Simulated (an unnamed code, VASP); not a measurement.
Two plane-wave programs on Ti

```
Ti
1.0
    -1.69023    1.69023    1.61638
     1.69023   -1.69023    1.61638
     1.69023    1.69023   -1.61638
Ti
1
Direct
  0.00000 0.00000 0.00000
```

Change from the starting cell: strain +0.030 along x and y, -0.015 along z, atoms carried along.

Alike in both runs: task single point; functional PBEsol; k mesh 20 × 20 × 20; occupations gaussian, width 0.15 eV; no spin polarisation.

|  | VASP | unnamed code |
| --- | --- | --- |
| version | VASP 6.6.1 | unnamed code |
| potentials or method | VASP PAW PBE potentials, release 64 (Ti_sv) | scalar-relativistic, plane waves, PAW |
| plane-wave cutoff (eV) | 520 | 420 |
| valence electrons in the cell | 12 | 12 |

```csv
,VASP,unnamed code,unnamed code less VASP
gap on the k mesh at the Fermi level (eV),none,none,-
pressure (GPa),-10.4,-10.2,+0.16
"traceless stress, the component that is largest in VASP (GPa)",-0.94,-0.94,-0.004
```

VASP's potentials were made for PBE, not for PBEsol. A gap of «none» marks a metal or a gap that the smearing closes. The functional is the same, so the differences come from potentials, cutoffs and numerics.

Run times:

|  | VASP | unnamed code |
| --- | --- | --- |
| wall time | not given | 2.1 s |
| run on | 1 core | 1 thread |
| processor | Intel Xeon 6975P-C (Granite Rapids) | AMD EPYC 9R45 (Zen 5) |
| launch command | `mpirun -np 1 vasp_std > vasp.out` | `dft run input.yaml --threads 1 --pin off --max-ram 2560MiB --backend cpu --events-out ev --progress --plain --runs-dir out` |

Each time is that of a single run on a shared host, so it is rough. A time includes anything else that the run computed. The unnamed code was a development build. These times show the scale of the cost.
